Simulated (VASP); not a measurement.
Crystal: PbS.

```
Pb S
1.0
     4.08970    0.00000    0.00000
    -2.04485    3.54178    0.00000
     0.00000    0.00000    3.78817
Pb S
1 1
Direct
  0.00000 0.00000 0.00000
  0.66667 0.33333 0.50000
```

| Quantity | Value |
| --- | --- |
| Program | VASP 6.6.1 |
| Task | relaxation of cell and atoms |
| Functional | PBE |
| Dispersion | D4 |
| Potentials or basis | VASP PAW PBE potentials, release 64 (Pb_d, S) |
| Cutoff | 600 eV |
| k mesh | 8 × 8 × 7 |
| Occupations | fermi-dirac, width 0.05 eV |
| Spin | no spin polarisation |

At the start: pressure -1.9 GPa; volume 27.44 Å³/atom.

How do energy, volume and symmetry change on relaxing?

Over 5 steps the energy falls by 7.1 meV/atom and the volume is 26.28 Å³/atom (-4.2 %); space group P-6m2 (No. 187, to 0.05 Å).

The path:
| step | energy change (eV) | largest force (eV/Å) | pressure (GPa) | volume (Å³) |
| --- | --- | --- | --- | --- |
| 1 | 0.0000 | 0.0000 | -1.87 | 54.87 |
| 2 | -0.0124 | 0.0000 | 0.40 | 52.37 |
| 3 | -0.0128 | 0.0000 | 0.02 | 52.75 |
| 4 | -0.0138 | 0.0000 | 0.00 | 52.66 |
| 5 | -0.0141 | 0.0000 | -0.02 | 52.57 |

Final structure:
```
Pb S
1.0
     4.01135    0.00000    0.00000
    -2.00568    3.47393    0.00000
     0.00000    0.00000    3.77235
Pb S
1 1
Cartesian
  0.0000 0.0000 0.0000
  2.0057 1.1580 1.8862
```

Caveat: pairwise dispersion overbinds metals, which lowers pressure and volume.

Timing: the PBE+D4 cell relaxation behind this (2 atoms in its input) took 85 s of wall time on one MPI rank of Intel Xeon Platinum 8488C (Sapphire Rapids). Launch command: `mpirun -np 1 vasp_std > vasp.out`. The host was shared with other jobs, which can slow a run.
